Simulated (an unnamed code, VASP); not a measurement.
**One calculation of N, two programs**

The input INCAR:

```
SYSTEM = N
  PREC = Accurate
  ENCUT = 600
  EDIFF = 1E-6
  ISMEAR = 0
  SIGMA = 0.02
  LREAL = .FALSE.
  LASPH = .TRUE.
  NELM = 100
  ALGO = Normal
  ISIF = 3
  LWAVE = .FALSE.
  LCHARG = .FALSE.
  GGA = PS
  IBRION = 2
  NSW = 100
  EDIFFG = -0.005
```

File KPOINTS:

```
Automatic mesh
0
G
  6 6 4
  0 0 0
```

The input POSCAR:

```
N
1.0
    4.3671061469      0.0000000000      0.0000000000
   -2.1835530735      3.7820248642      0.0000000000
    0.0000000000      0.0000000000      7.4218857133
N
4
Direct
    0.3333333333      0.6666666667      0.3241073548
    0.3333333333      0.6666666667      0.1758926452
    0.6666666667      0.3333333333      0.8241073548
    0.6666666667      0.3333333333      0.6758926452
```

Input for the unnamed code:

```yaml
crystal:
  lattice:
    - [4.3670952784, 0.0, 0.0]
    - [-2.1835476392, 3.7820154518, 0.0]
    - [0.0, 0.0, 7.4219067236]
  atoms:
    - { symbol: "N", position: [0.3333333333, 0.6666666667, 0.3241071078] }
    - { symbol: "N", position: [0.3333333333, 0.6666666667, 0.1758928922] }
    - { symbol: "N", position: [0.6666666667, 0.3333333333, 0.8241071078] }
    - { symbol: "N", position: [0.6666666667, 0.3333333333, 0.6758928922] }
basis:
  ecutwfc: 420
kpoints:
  mp_grid: { grid: [6, 6, 4] }
hamiltonian:
  xc: pbesol
scf:
  occupations: { method: gaussian, width: 0.02 }
output:
  forces: true
  stress: true
  eigenvalues: true
relax:
  adjacent_minimum: "off"
  f_tol: 0.005
  max_steps: 80
  cell: { stress_tol: 0.05 }
```

Alike in both runs: task relaxation of cell and atoms; functional PBEsol; k mesh 6 × 6 × 4; occupations gaussian, width 0.02 eV; no spin polarisation.

```csv
,VASP,unnamed code
version,VASP 6.6.1,unnamed code
potentials or method,"VASP PAW PBE potentials, release 64 (N)","scalar-relativistic, plane waves, PAW"
plane-wave cutoff (eV),600,420
valence electrons in the cell,20,20
```

VASP gave:

```
gap on the k mesh at the Fermi level, each at its own relaxed structure (eV)  : 6.89
relaxed volume (Å³/atom)                                                      : 26.70
relaxed length of the cell vector where the two differ most in proportion (Å) : 6.909
```

**Question.** Estimate the unnamed code's values.

**Answer.** gap on the k mesh at the Fermi level, each at its own relaxed structure (eV): 7.40; relaxed volume (Å³/atom): 30.65; relaxed length of the cell vector where the two differ most in proportion (Å): 7.422.

VASP's potentials were made for PBE, not for PBEsol. One of these differences is far larger than is usual between the two programs; its cause wasn't traced.

Noted on VASP's run: the standard files for N, O and F lose accuracy on very short bonds.

Cost of the runs:

- unnamed code: 5.1 s of wall time on 1 thread of an Arm Neoverse V1, started by `dft run input.yaml --threads 1 --pin off --max-ram 2560MiB --backend cpu --events-out ev --progress --plain --runs-dir out`.

Each time is that of a single run on a shared host, so it is rough. The unnamed code's time covers its whole relaxation, of 2 steps. The unnamed code was a development build.
